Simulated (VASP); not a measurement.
SnO2, 12 atoms in the cell. The cell holds a slab with vacuum, 12 atoms: a = 4.738 Å, b = 3.187 Å, c = 20.562 Å, α = 90.00°, β = 90.00°, γ = 90.00°. 

```yaml
Program: VASP 6.6.1
Task: single point
Functional: PBEsol
Potentials_or_basis: VASP PAW PBE potentials, release 64 (Sn_d, O)
Cutoff: 520 eV
k_mesh: 4 × 6 × 1
Occupations: methfessel-paxton, width 0.1 eV
Spin: no spin polarisation
Dipole_correction: yes
Further_INCAR_settings: ALGO = Normal; EDIFF = 1e-06; NBANDS = 64; NELMDL = -8
```

Potentials or basis: VASP PAW PBE potentials, release 64 (Sn_d, O).

The run is started by

```bash
$ cat potpaw_PBE.64/Sn_d/POTCAR potpaw_PBE.64/O/POTCAR > POTCAR
$ mpirun -np 1 vasp_std > vasp.out
```

Hardware: 1 thread of Oxide Virtual Turin-like Processor (shared host).

Task: Estimate the wall time of this run.

Result: It took 13 min on 1 thread of Oxide Virtual Turin-like Processor, on a shared host, peak memory 0.41 GiB. Counts: scf iterations 54, k points 12.
